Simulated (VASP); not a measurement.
Set up this calculation in VASP 6.6.1, as the native input.

```yaml
Task: single point
Functional: PBEsol
Potentials_or_basis: VASP PAW PBE potentials, release 64 (Na_pv)
Cutoff: 520 eV
k_mesh: 8 × 8 × 3
Occupations: fermi-dirac, width 0.05 eV
Spin: no spin polarisation
Dipole_correction: no
Further_INCAR_settings: ALGO = Normal; EDIFF = 1e-07; NBANDS = 22
```

The structure of Na lies in POSCAR:

```
Na
1.0
    2.8477547098      0.0000000000      0.0000000000
   -1.4238773549      2.4662279224      0.0000000000
    0.0000000000      0.0000000000      9.1044163403
Na
4
Direct
    0.6666666667      0.3333333333      0.7500000000
    0.0000000000      0.0000000000      0.5000000000
    0.3333333333      0.6666666667      0.2500000000
    0.0000000000      0.0000000000      0.0000000000
```

This isn't the form of Na at room conditions, which is bcc.

These files were run (other wordings do the same):

INCAR

```
  PREC = Accurate
  ENCUT = 520
  EDIFF = 1E-7
  ISMEAR = -1
  SIGMA = 0.05
  LREAL = False
  LASPH = True
  NELM = 100
  ALGO = Normal
  ISIF = 2
  LWAVE = False
  LCHARG = False
  GGA = PS
  NBANDS = 22
```

KPOINTS

```
regular mesh
0
Gamma
  8 8 3
```

Potentials or basis: VASP PAW PBE potentials, release 64 (Na_pv).

The run is started by

```console
$ cat potpaw_PBE.64/Na_pv/POTCAR > POTCAR
$ mpirun -np 1 vasp_std > vasp.out
```

Results of the run:

```yaml
Pressure: 30.1 GPa
Band_gap_on_the_k_mesh: zero (bands 14 and 15 overlap by 5.17 eV)
```

Caveat: the cell stands under pressure; the PAW data sets were made with another functional, which shifts forces and pressure a little.

Wall time 49 s on 1 thread of Intel Xeon 8259CL, on a shared host, peak memory 0.15 GiB.
